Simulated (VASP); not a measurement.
# Ga2Ge2O3 (P6/mmm) in VASP: single point with PBE

Aim: the single point of Ga2Ge2O3 with PBE.

Everything below comes from runs of VASP 6.6.1. Logs are shortened: lines on timing, memory, paths and dates and some standing lists are left out, and cuts for length are marked.

## (1) The cell of the first run

The structure is hexagonal, space group P6/mmm (No. 191). The conventional cell has a = 6.463 Å, b = 6.463 Å, c = 5.279 Å, α = 90.00°, β = 90.00°, γ = 120.00°. Ga (site symmetry 6/mmm) has 2 Ga at 2.64 Å within 3.5 Å. Ga (site symmetry 6/mmm) has 2 Ga at 2.64 Å and 6 O at 3.23 Å within 3.5 Å. Ge (site symmetry -6m2) has 3 O at 1.87 Å within 2.5 Å. O (site symmetry mmm) has 2 Ge at 1.87 Å within 2.5 Å.

The cell was generated, and may not be a known phase.

## (2) Single point, PBE

File INCAR:

```
ALGO = Normal
EDIFF = 1E-6
ENCUT = 600
GGA = PE
GGA_COMPAT = F
ISIF = 2
ISMEAR = 0
LASPH = T
LCHARG = F
LREAL = F
LWAVE = F
NBANDS = 45
NELM = 120
PREC = Accurate
SIGMA = 0.15
```

File KPOINTS:

```
k-points
0
Gamma
  3 3 3
```

File POSCAR:

```
Ga2Ge2O3
1.0
    6.4629914562     -0.0000000035      0.0000000000
   -3.2314957251      5.5971147873      0.0000000000
    0.0000000000      0.0000000000      5.2786442642
Ga Ge O
2 2 3
Direct
    0.0000000000      0.0000000000      0.5000000000
    0.0000000000      0.0000000000      0.0000000000
    0.3333333333      0.6666666667      0.0000000000
    0.6666666667      0.3333333333      0.0000000000
    0.5000000000      0.0000000000      0.0000000000
    0.0000000000      0.5000000000      0.0000000000
    0.5000000000      0.5000000000      0.0000000000
```

Potentials or basis: VASP PAW PBE potentials, release 64 (Ga_d, Ge_d, O).

Started as:

```console
$ cat potpaw_PBE.64/Ga_d/POTCAR potpaw_PBE.64/Ge_d/POTCAR potpaw_PBE.64/O/POTCAR > POTCAR
$ mpirun -np 1 vasp_std > vasp.out
```

OUTCAR:

```text
EDIFF = 1E-6
   ENCUT = 600
   GGA = PE
   ISIF = 2
   ISMEAR = 0
   LASPH = T
   LREAL = F
   NELM = 120
   PREC = Accurate

 ion  position               nearest neighbor table
   1  0.000  0.000  0.500-   2 2.64   2 2.64
   2  0.000  0.000  0.000-   1 2.64   1 2.64
   3  0.333  0.667  0.000-   6 1.87   5 1.87   7 1.87
   4  0.667  0.333  0.000-   6 1.87   5 1.87   7 1.87
   5  0.500  0.000  0.000-   3 1.87   4 1.87
   6  0.000  0.500  0.000-   3 1.87   4 1.87
   7  0.500  0.500  0.000-   3 1.87   4 1.87

  LATTYP: Found a hexagonal cell.
 ALAT       =     6.4629914562
 C/A-ratio  =     0.8167493799

  Lattice vectors:

 A1 = (   6.4629914562,  -0.0000000035,   0.0000000000)
 A2 = (  -3.2314957251,   5.5971147873,   0.0000000000)
 A3 = (   0.0000000000,   0.0000000000,   5.2786442642)

Analysis of symmetry for initial positions (statically):
=====================================================================
 Subroutine PRICEL returns:
 Original cell was already a primitive cell.

 Routine SETGRP: Setting up the symmetry group for a
 hexagonal supercell.

 Subroutine GETGRP returns: Found 24 space group operations
 (whereof 24 operations were pure point group operations)
 out of a pool of 24 trial point group operations.

The static configuration has the point symmetry D_6h.

Analysis of symmetry for dynamics (positions and initial velocities):
=====================================================================
 Subroutine PRICEL returns:
 Original cell was already a primitive cell.

 Routine SETGRP: Setting up the symmetry group for a
 hexagonal supercell.

 Subroutine GETGRP returns: Found 24 space group operations
 (whereof 24 operations were pure point group operations)
 out of a pool of 24 trial point group operations.

The dynamic configuration has the point symmetry D_6h.

 Subroutine INISYM returns: Found 24 space group operations
 (whereof 24 operations are pure point group operations),
 and found     1 'primitive' translations

----------------------------------------------------------------------------------------

                                     Primitive cell

[... 73 lines left out ...]
   ISTART =      0    job   : 0-new  1-cont  2-samecut
   ICHARG =      2    charge: 1-file 2-atom 10-const
   ISPIN  =      1    spin polarized calculation?
   LNONCOLLINEAR =      F non collinear calculations
   LSORBIT =      F    spin-orbit coupling
   LASPH  =      T    aspherical Exc in radial PAW
   ENCUT  =  600.0 eV  44.10 Ry    6.64 a.u.  12.91 12.91 10.54*2*pi/ulx,y,z
   NELM   =    120;   NELMIN=  2; NELMDL= -5     # of ELM steps
   EDIFF  = 0.1E-05   stopping-criterion for ELM
   LREAL  =      F    real-space projection
[... 7 lines left out ...]
   TEBEG  =    0.0;   TEEND  =   0.0 temperature during run
   PSTRESS=    0.0 pullay stress
   NELECT =      72.0000    total number of electrons
   NUPDOWN=      -1.0000    fix difference up-down
   EMIN   =  10.00;   EMAX   =-10.00  energy-range for DOS
   EFERMI =   0.00;   METHOD = LEGACY
   ISMEAR =     0;   SIGMA  =   0.15  broadening in eV -4-tet -1-fermi 0-gaus
   EFERMI_NEDOS =   21; number of points for ismear=-14 and -15
   IALGO  =     38    algorithm
   IMIX   =      4    mixing-type and parameters
     AMIX     =   0.40;   BMIX     =  1.00
     AMIX_MAG =   1.60;   BMIX_MAG =  1.00
  volume/ion in A,a.u.               =      27.28       184.09
  Fermi-wavevector in a.u.,A,eV,Ry     =   1.182712  2.235001 19.031928  1.398807
  Thomas-Fermi vector in A             =   2.318961
   LORBIT       =      0    0 simple, 1 ext, 2 COOP (PROOUT), +10 PAW based schemes
   GGA     = PE    functional components
   LHFCALC =     F    Hartree Fock is set to
   AEXX    =    0.0000 exact exchange contribution
   IVDW    =     0    specifies the selected vdW correction
   LEPSILON=     F    determine dielectric tensor
   LRPA    =     F    only Hartree local field effects (RPA)
 non-spin polarized calculation
 Gauss-broadening in eV      SIGMA  =   0.15
  energy-cutoff  :      600.00
  volume of cell :      190.95
 maximum number of plane-waves:      6393
 NGX is ok and might be reduce to    54

 number of electron      71.9999980 magnetization

 Free energy of the ion-electron system (eV)
  ---------------------------------------------------
  ext. energy  EPLUGINS =         0.00000000
  ---------------------------------------------------
  free energy    TOTEN  =       -32.26726061 eV

  energy without entropy =      -32.21804227  energy(sigma->0) =      -32.24265144

 E-fermi :   1.7114     XC(G=0):  -7.4968

 val. band max:        1.5951381885   @ k =   0.0000   0.0000   0.3333
 cond. band min:       1.7487712509   @ k =   0.3333  -0.0000   0.0000
 fundamental gap:      0.1536330624
 Fermi energy:         1.7113692122

 k-point     1 :       0.0000    0.0000    0.0000
  band No.  band energies     occupation
      1     -24.3229      2.00000
      2     -24.2566      2.00000
      3     -24.2416      2.00000
      4     -24.2416      2.00000
      5     -24.1768      2.00000
      6     -24.1768      2.00000
[... 277 lines left out ...]
     44       6.6788      0.00000
     45       7.7963      0.00000

------------------------ aborting loop because EDIFF is reached ----------------------------------------

  FORCE on cell =-STRESS in cart. coord.  units (eV):
  Direction    XX          YY          ZZ          XY          YZ          ZX
  --------------------------------------------------------------------------------------
  -------------------------------------------------------------------------------------
  Total        0.3425576      0.3425576      0.1334556     -0.0000000      0.0000000      0.0000000
  in kB        2.8742465      2.8742465      1.1197659     -0.0000000      0.0000000      0.0000000
  external PRESSURE =       2.2894197 kB  Pullay stress =       0.0000000 kB

 VOLUME and BASIS-vectors are now :
 -----------------------------------------------------------------------------
  energy-cutoff  :      600.00
  volume of cell :      190.95
      direct lattice vectors                 reciprocal lattice vectors
     6.462991456 -0.000000003  0.000000000     0.154727112  0.089331739  0.000000000
    -3.231495725  5.597114787  0.000000000     0.000000000  0.178663479  0.000000000
     0.000000000  0.000000000  5.278644264     0.000000000  0.000000000  0.189442582

 POSITION                                       TOTAL-FORCE (eV/Angst)
 -----------------------------------------------------------------------------------
      0.00000      0.00000      2.63932        -0.000000      0.000000     -0.000000
      0.00000      0.00000      0.00000        -0.000000      0.000000     -0.000000
      0.00000      3.73141      0.00000        -0.000000      0.000000      0.000000
      3.23150      1.86570      0.00000         0.000000     -0.000000     -0.000000
      3.23150     -0.00000      0.00000        -0.000000      0.000000     -0.000000
     -1.61575      2.79856      0.00000        -0.000000      0.000000     -0.000000
      1.61575      2.79856      0.00000        -0.000000      0.000000     -0.000000
 -----------------------------------------------------------------------------------
    total drift:                                0.000000      0.000000     -0.000000

  FREE ENERGIE OF THE ION-ELECTRON SYSTEM (eV)
  ---------------------------------------------------
  free  energy   TOTEN  =       -32.2672606114 eV

  energy  without entropy=      -32.2180422689  energy(sigma->0) =      -32.24265144
```

Run time: 90 s. Hardware: 1 thread of Intel Xeon (Emerald Rapids), shared host; peak memory 0.37 GiB.

What came out:

```
Free energy            : -32.2673 eV
Pressure               : 0.2 GPa
Band gap on the k mesh : zero (bands 36 and 37 overlap by 1.44 eV)
```

Levels at points of the mesh, in eV from the Fermi level:
| k point | band 32 | band 33 | band 34 | band 35 | band 36 | band 37 | band 38 | band 39 | band 40 | band 41 |
| --- | --- | --- | --- | --- | --- | --- | --- | --- | --- | --- |
| (0.00, 0.00, 0.00) | -4.00 | -4.00 | -3.57 | -2.49 | -1.68 | 0.27 | 0.27 | 0.31 | 1.93 | 2.87 |

Caveat: the k points lie up to 0.40 Å⁻¹ apart, too coarse for converged energies and pressures of a metal.

The gap in the log of VASP goes by the Fermi energy; the results here count the filled bands.